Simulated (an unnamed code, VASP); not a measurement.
# C in VASP and in the unnamed code

File INCAR:

```
SYSTEM = C
  ALGO = Normal
  EDIFF = 1E-6
  ENCUT = 520
  GGA = PS
  ISIF = 2
  ISMEAR = 0
  IVDW = 12
  LASPH = .TRUE.
  LCHARG = .TRUE.
  LELF = .TRUE.
  LREAL = .FALSE.
  LVHAR = .TRUE.
  LWAVE = .FALSE.
  NBANDS = 11
  NELM = 60
  PREC = Accurate
  SIGMA = 0.05
```

KPOINTS

```
k-points
0
G
  15 15 15
  0 0 0
```

The input POSCAR:

```
C
1.0
    1.2290461105      0.7095901028      3.2829684898
   -1.2290461105      0.7095901028      3.2829684898
    0.0000000000     -1.4191802055      3.2829684898
C
2
Direct
    0.1524909732      0.1524909732      0.1947689022
    0.8475090268      0.8475090268      0.8052310978
```

Input for the unnamed code:

```yaml
crystal:
  lattice:
    - [1.2290461105, 0.7095901028, 3.2829684898]
    - [-1.2290461105, 0.7095901028, 3.2829684898]
    - [0.0, -1.4191802055, 3.2829684898]
  atoms:
    - { symbol: C, position: [0.1524909732, 0.1524909732, 0.1947689022] }
    - { symbol: C, position: [0.8475090268, 0.8475090268, 0.8052310978] }
basis:
  ecutwfc: 520.0
kpoints:
  mp_grid: { grid: [15, 15, 15] }
hamiltonian:
  xc: pbesol
  pseudopotentials: { kind: paw, paw: { folder: soft_1 } }
  dispersion: d3bj
scf:
  occupations: { method: gaussian, width: 0.05 }
output:
  forces: true
  stress: true
  eigenvalues: true
```

Change from the starting cell: mode 4 frozen in at +0.000 Å and mode 6 at -0.060 Å (largest displacements).

Alike in both runs: task single point; functional PBEsol; dispersion D3(BJ); k mesh 15 × 15 × 15; occupations gaussian, width 0.05 eV; no spin polarisation.

|  | VASP | unnamed code |
| --- | --- | --- |
| version | VASP 6.6.1 | unnamed code |
| potentials or method | VASP PAW PBE potentials, release 64 (C) | scalar-relativistic, plane waves, PAW |
| plane-wave cutoff (eV) | 520 | 520 |
| valence electrons in the cell | 8 | 8 |

|  | VASP | unnamed code | unnamed code less VASP |
| --- | --- | --- | --- |
| gap on the k mesh at the Fermi level (eV) | 0.15 | 0.15 | +0.002 |
| least direct gap on the mesh (eV) | 0.44 | 0.44 | 0.000 |
| pressure (GPa) | 8.5 | 7.8 | -0.67 |
| traceless stress, the component that is largest in VASP (GPa) | 21.51 | 20.82 | -0.686 |
| rms of the force components (eV/Å) | 4.410 | 4.394 | -0.0162 |

VASP's potentials were made for PBE, not for PBEsol, and the unnamed code warns of the same on its side. Atom by atom the forces differ by 0.016 eV/Å (rms over components).

Time and hardware:

|  | VASP | unnamed code |
| --- | --- | --- |
| wall time | not given | 9.2 s |
| run on | 1 core | 1 thread |
| processor | Intel Xeon 6975P-C (Granite Rapids) | AMD EPYC 7R43 (Zen 3) |
| launch command | `mpirun -np 1 vasp_std > vasp.out` | `dft run input.yaml --threads 1 --pin off --max-ram 2048MiB --backend cpu --events-out ev --progress --plain --runs-dir out` |

Each time is that of a single run on a host shared with other jobs, which can slow it. A time includes anything else that the run computed. The unnamed code was a development build.
